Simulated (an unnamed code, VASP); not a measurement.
## GaN in VASP and in the unnamed code

POSCAR

```
GaN
1.0
    2.6955546006      0.0000000000      0.0000000000
    0.0000000000      2.6955546006      0.0000000000
    0.0000000000      0.0000000000      2.6955546006
Ga N
1 1
Direct
    0.0000000000      0.0000000000      0.0000000000
    0.5000000000      0.5000000000      0.5000000000
```

INCAR.step1

```
PREC = Accurate
ENCUT = 520
EDIFF = 1E-5
ISMEAR = -1
SIGMA = 0.02
LREAL = False
LASPH = True
NELM = 120
ALGO = Normal
ISIF = 2
LWAVE = True
GGA = PE
NBANDS = 16
GGA_COMPAT = False
```

INCAR.step2

```
PREC = Accurate
ENCUT = 520
EDIFF = 1E-6
ISMEAR = -1
SIGMA = 0.02
LREAL = False
LASPH = True
NELM = 120
ALGO = Normal
ISIF = 2
LWAVE = False
LCHARG = True
GGA = PE
LHFCALC = True
AEXX = 0.05
HFSCREEN = 0.3
PRECFOCK = Normal
LELF = True
LVHAR = True
ISTART = 1
NBANDS = 16
GGA_COMPAT = False
```

KPOINTS

```
Automatic mesh
0
Gamma
  4 4 4
```

Input for the unnamed code:

```yaml
crystal:
  lattice:
    - [2.6955546006, 0.0, 0.0]
    - [0.0, 2.6955546006, 0.0]
    - [0.0, 0.0, 2.6955546006]
  atoms:
    - { symbol: Ga, position: [0.0, 0.0, 0.0] }
    - { symbol: "N", position: [0.5, 0.5, 0.5] }
kpoints:
  mp_grid: { grid: [4, 4, 4] }
hamiltonian:
  xc: { exchange: pbe, correlation: pbe, exx: { coeff: 0.05, omega: 0.3 } }
scf:
  occupations: { method: fermi_dirac, width: 0.02 }
  n_extra_bands: 4
output:
  forces: true
  stress: true
  eigenvalues: true
```

Alike in both runs: task single point; functional PBE-based screened hybrid with a share of 0.05 of exact exchange and HFSCREEN = 0.3; k mesh 4 × 4 × 4; occupations fermi-dirac, width 0.02 eV; no spin polarisation.

|  | VASP | unnamed code |
| --- | --- | --- |
| version | VASP 6.6.1 | unnamed code |
| potentials or method | VASP PAW PBE potentials, release 64 (Ga_d, N) | plane waves |
| plane-wave cutoff (eV) | 520 | 420 |
| valence electrons in the cell | 18 | 18 |

```tsv
	VASP	unnamed code	unnamed code less VASP
pressure (GPa)	6.7	6.0	-0.72
```

VASP's potentials were made for PBE, not for PBE-based screened hybrid. The unnamed code's warnings: filled band counts differ across k points, stress exchange threshold loose, stress scf threshold loose.

The k mesh is coarse, so the values compare programs but aren't converged.

Time and hardware:

|  | VASP | unnamed code |
| --- | --- | --- |
| wall time | not given | 19 s |
| run on | 1 core | 4 threads |
| processor | Intel Xeon 8259CL | not recorded |
| launch command | `mpirun -np 1 vasp_std > vasp.out` | `dft run input.yaml --threads 4 --pin off --max-ram 3686MiB --backend cpu --events-out ev --progress --plain --runs-dir out` |

Each time is that of a single run on a host shared with other jobs, which can slow it. A run may also have computed things that aren't shown. The unnamed code was a development build. These times show the scale of the cost.
